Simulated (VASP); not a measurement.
# HfTi2Ge3 (P-6m2) in VASP: single point with PBE

Aim: the single point of HfTi2Ge3 with PBE.

Everything below comes from runs of VASP 6.6.1. Logs are shortened: lines on timing, memory, paths and dates and some standing lists are left out, and cuts for length are marked.

### 1 The cell of the first run

It takes space group P-6m2 (No. 187, hexagonal). Conventional cell: a = 5.551 Å, b = 5.551 Å, c = 4.511 Å, α = 90.00°, β = 90.00°, γ = 120.00°. Within 3.7 Å of Hf (site symmetry -6m2) lie 6 Ge at 2.84 Å and 3 Ti at 3.21 Å. Ti (site symmetry -6m2) has 2 Ti at 2.26 Å within 3.0 Å. Ti (site symmetry -6m2) has 2 Ti at 2.26 Å and 6 Ge at 2.78 Å within 3.0 Å. Ge (site symmetry mm2) has 4 Ge at 2.56 to 2.99 Å and 2 Ti at 2.78 Å and 2 Hf at 2.84 Å within 3.4 Å.

The cell was generated, and may not be a known phase.

### 2 Single point, PBE

The input, INCAR:

```
PREC = Accurate
ENCUT = 500
EDIFF = 1E-6
ISMEAR = 0
SIGMA = 0.2
LREAL = F
LASPH = T
NELM = 120
ALGO = Normal
ISIF = 2
LWAVE = F
LCHARG = F
GGA = PE
NBANDS = 47
GGA_COMPAT = F
```

The input, KPOINTS:

```
Automatic mesh
0
Gamma
  4 4 4
```

The input, POSCAR:

```
HfTi2Ge3
1.0
    5.5514262647      0.0000000031      0.0000000000
   -2.7757131350      4.8076761709      0.0000000000
    0.0000000000      0.0000000000      4.5108373281
Hf Ti Ge
1 2 3
Direct
    0.0000000000      0.0000000000      0.5000000000
    0.6666666667      0.3333333333      0.5000000000
    0.6666666667      0.3333333333      0.0000000000
    0.1796263523      0.8203736477      0.0000000000
    0.1796263523      0.3592527045      0.0000000000
    0.6407472955      0.8203736477      0.0000000000
```

Potentials or basis: VASP PAW PBE potentials, release 64 (Hf_pv, Ti_sv, Ge_d).

Started as:

```bash
> cat potpaw_PBE.64/Hf_pv/POTCAR potpaw_PBE.64/Ti_sv/POTCAR potpaw_PBE.64/Ge_d/POTCAR > POTCAR
> mpirun -np 1 vasp_std > vasp.out
```

OUTCAR:

```text
PREC = Accurate
   ENCUT = 500
   EDIFF = 1E-6
   ISMEAR = 0
   LREAL = F
   LASPH = T
   NELM = 120
   ISIF = 2
   GGA = PE

 ion  position               nearest neighbor table
   1  0.000  0.000  0.500-   5 2.84   5 2.84   6 2.84   6 2.84   4 2.84   4 2.84   2 3.21   2 3.21
                             2 3.21
   2  0.667  0.333  0.500-   3 2.26   3 2.26   1 3.21   1 3.21   1 3.21
   3  0.667  0.333  0.000-   2 2.26   2 2.26   6 2.78   6 2.78   5 2.78   4 2.78   5 2.78   4 2.78

   4  0.180  0.820  0.000-   5 2.56   6 2.56   3 2.78   3 2.78   1 2.84   1 2.84
   5  0.180  0.359  0.000-   4 2.56   6 2.56   3 2.78   3 2.78   1 2.84   1 2.84
   6  0.641  0.820  0.000-   4 2.56   5 2.56   3 2.78   3 2.78   1 2.84   1 2.84

  LATTYP: Found a hexagonal cell.
 ALAT       =     5.5514262647
 C/A-ratio  =     0.8125546685

  Lattice vectors:

 A1 = (   5.5514262647,   0.0000000031,   0.0000000000)
 A2 = (  -2.7757131350,   4.8076761709,   0.0000000000)
 A3 = (   0.0000000000,   0.0000000000,   4.5108373281)

Analysis of symmetry for initial positions (statically):
=====================================================================
 Subroutine PRICEL returns:
 Original cell was already a primitive cell.

 Routine SETGRP: Setting up the symmetry group for a
 hexagonal supercell.

 Subroutine GETGRP returns: Found 12 space group operations
 (whereof 12 operations were pure point group operations)
 out of a pool of 24 trial point group operations.

The static configuration has the point symmetry D_3h.

Analysis of symmetry for dynamics (positions and initial velocities):
=====================================================================
 Subroutine PRICEL returns:
 Original cell was already a primitive cell.

 Routine SETGRP: Setting up the symmetry group for a
 hexagonal supercell.

 Subroutine GETGRP returns: Found 12 space group operations
 (whereof 12 operations were pure point group operations)
 out of a pool of 24 trial point group operations.

The dynamic configuration has the point symmetry D_3h.

 Subroutine INISYM returns: Found 12 space group operations
 (whereof 12 operations are pure point group operations),
 and found     1 'primitive' translations

[... 88 lines left out ...]
   NELM   =    120;   NELMIN=  2; NELMDL= -5     # of ELM steps
   EDIFF  = 0.1E-05   stopping-criterion for ELM
   LREAL  =      F    real-space projection
   EDIFFG = 0.1E-04   stopping-criterion for IOM
   NSW    =      0    number of steps for IOM
   IBRION =     -1    ionic relax: 0-MD 1-quasi-New 2-CG
   NFREE  =      0    steps in history (QN), initial steepest desc. (CG)
   ISIF   =      2    stress and relaxation
   ISYM   =      2    0-nonsym 1-usesym 2-fastsym
   POTIM  = 0.5000    time-step for ionic-motion
   TEBEG  =    0.0;   TEEND  =   0.0 temperature during run
   PSTRESS=    0.0 pullay stress
   NELECT =      76.0000    total number of electrons
   NUPDOWN=      -1.0000    fix difference up-down
   EMIN   =  10.00;   EMAX   =-10.00  energy-range for DOS
   EFERMI =   0.00;   METHOD = LEGACY
   ISMEAR =     0;   SIGMA  =   0.20  broadening in eV -4-tet -1-fermi 0-gaus
   EFERMI_NEDOS =   21; number of points for ismear=-14 and -15
   IALGO  =     38    algorithm
   IMIX   =      4    mixing-type and parameters
     AMIX     =   0.40;   BMIX     =  1.00
     AMIX_MAG =   1.60;   BMIX_MAG =  1.00
  volume/ion in A,a.u.               =      20.07       135.41
  Fermi-wavevector in a.u.,A,eV,Ry     =   1.404366  2.653867 26.834016  1.972245
  Thomas-Fermi vector in A             =   2.526935
   LORBIT       =      0    0 simple, 1 ext, 2 COOP (PROOUT), +10 PAW based schemes
   GGA     = PE    functional components
   LHFCALC =     F    Hartree Fock is set to
   AEXX    =    0.0000 exact exchange contribution
   IVDW    =     0    specifies the selected vdW correction
   LEPSILON=     F    determine dielectric tensor
   LRPA    =     F    only Hartree local field effects (RPA)
 non-spin polarized calculation
 Gauss-broadening in eV      SIGMA  =   0.20
  energy-cutoff  :      500.00
  volume of cell :      120.39
 maximum number of plane-waves:      3066
   NGX = 21   NGY = 21   NGZ = 17

 number of electron      75.9999979 magnetization

 Free energy of the ion-electron system (eV)
  ---------------------------------------------------
  ext. energy  EPLUGINS =         0.00000000
  ---------------------------------------------------
  free energy    TOTEN  =       -37.43720588 eV

  energy without entropy =      -37.34502484  energy(sigma->0) =      -37.39111536

 E-fermi :   6.1442     XC(G=0): -10.8631

 val. band max:        6.1207128553   @ k =   0.2500   0.2500   0.5000
 cond. band min:       6.1930637084   @ k =   0.2500   0.2500   0.0000
 fundamental gap:      0.0723508531
 Fermi energy:         6.1441599881

 k-point     1 :       0.0000    0.0000    0.0000
  band No.  band energies     occupation
      1     -50.7990      2.00000
      2     -50.1892      2.00000
      3     -28.1291      2.00000
      4     -27.0549      2.00000
      5     -27.0549      2.00000
      6     -26.6337      2.00000
[... 589 lines left out ...]
     46       8.2506      0.00000
     47       8.4202      0.00000

------------------------ aborting loop because EDIFF is reached ----------------------------------------

  FORCE on cell =-STRESS in cart. coord.  units (eV):
  Direction    XX          YY          ZZ          XY          YZ          ZX
  --------------------------------------------------------------------------------------
  -------------------------------------------------------------------------------------
  Total        0.0189925      0.0189925      0.0654069      0.0000000     -0.0000000     -0.0000000
  in kB        0.2527522      0.2527522      0.8704370      0.0000000     -0.0000000     -0.0000000
  external PRESSURE =       0.4586471 kB  Pullay stress =       0.0000000 kB

 VOLUME and BASIS-vectors are now :
 -----------------------------------------------------------------------------
  energy-cutoff  :      500.00
  volume of cell :      120.39
      direct lattice vectors                 reciprocal lattice vectors
     5.551426265  0.000000003  0.000000000     0.180133888  0.104000349  0.000000000
    -2.775713135  4.807676171  0.000000000    -0.000000000  0.208000698  0.000000000
     0.000000000  0.000000000  4.510837328     0.000000000  0.000000000  0.221688331

 POSITION                                       TOTAL-FORCE (eV/Angst)
 -----------------------------------------------------------------------------------
      0.00000      0.00000      2.25542        -0.000000      0.000000      0.000000
      2.77571      1.60256      2.25542        -0.000000      0.000000      0.000000
      2.77571      1.60256      0.00000        -0.000000      0.000000      0.000000
     -1.27994      3.94409      0.00000        -0.013606      0.007856     -0.000000
     -0.00000      1.72717      0.00000         0.000000     -0.015711     -0.000000
      1.27994      3.94409      0.00000         0.013606      0.007856     -0.000000
 -----------------------------------------------------------------------------------
    total drift:                               -0.000010      0.000006     -0.000000

  FREE ENERGIE OF THE ION-ELECTRON SYSTEM (eV)
  ---------------------------------------------------
  free  energy   TOTEN  =       -37.4372058779 eV

  energy  without entropy=      -37.3450248386  energy(sigma->0) =      -37.39111536
```

Wall time 1.7 min (1 thread of Intel Xeon 8481C, shared host); peak memory 0.26 GiB.

What came out:

```
Free energy            : -37.4372 eV
Pressure               : 0.0 GPa
Largest force          : 0.016 eV/Å
Band gap on the k mesh : zero (bands 38 and 39 overlap by 1.17 eV)
```

Forces on the atoms (eV/Å):
```
Hf   0.000  0.000  0.000
Ti   0.000  0.000  0.000
Ti   0.000  0.000  0.000
Ge  -0.014  0.008  0.000
Ge   0.000 -0.016  0.000
Ge   0.014  0.008  0.000
```

Caveat: spin-orbit coupling is left out, which moves the levels of the heavy elements.

The gap in the log of VASP goes by the Fermi energy; the results here count the filled bands.